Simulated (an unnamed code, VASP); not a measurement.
## One calculation of ScAl2, two programs

```xyz
6
Lattice="-0.0395 3.7305 3.7456 3.7689 -0.0507 3.7568 3.7710 3.7438 -0.0527" Properties=species:S:1:pos:R:3 pbc="T T T"
Sc    3.6994    3.7525    3.8056
Sc    5.6747    5.5071    5.5448
Al    0.9707    0.9024    0.8249
Al    0.8511    2.6781    2.8859
Al    2.7541    0.9536    2.7160
Al    3.0168    2.9195    1.1220
```

Change from the starting cell: kmesh displaced: [1, 1, 1] Gamma-centred.

Alike in both runs: task single point; functional r2SCAN; k mesh 1 × 1 × 1; occupations gaussian, width 0.1 eV; no spin polarisation.

|  | VASP | unnamed code |
| --- | --- | --- |
| version | VASP 6.6.1 | unnamed code |
| potentials or method | VASP PAW PBE potentials, release 64 (Sc_sv, Al), cutoff 520 eV | scalar-relativistic, plane waves, PAW |
| valence electrons in the cell | 34 | 34 |

|  | VASP | unnamed code | unnamed code less VASP |
| --- | --- | --- | --- |
| gap on the k mesh at the Fermi level (eV) | none | none | - |
| pressure (GPa) | 2.2 | 2.2 | +0.02 |
| traceless stress, the component that is largest in VASP (GPa) | 1.14 | 1.13 | -0.011 |
| rms of the force components (eV/Å) | 0.574 | 0.574 | -0.0005 |

VASP's potentials were made for PBE, not for r2SCAN. Atom by atom the forces differ by 0.003 eV/Å (rms over components). A gap of «none» marks a metal or a gap that the smearing closes.

The k mesh is coarse, so the values compare programs but aren't converged.

Run times:

|  | VASP | unnamed code |
| --- | --- | --- |
| wall time | not given | 18 s |
| run on | 1 core | 1 thread |
| processor | AMD EPYC 7R43 (Zen 3) | Intel Xeon at 2.5 GHz (Skylake/Cascade Lake) |
| launch command | `mpirun -np 1 vasp_gam > vasp.out` | `dft run input.yaml --threads 1 --pin off --max-ram 2560MiB --backend cpu --events-out ev --progress --plain --runs-dir out` |

Each time is that of a single run on a host shared with other jobs, which can slow it. A run may also have computed things that aren't shown. The unnamed code was a development build. These times show the scale of the cost.
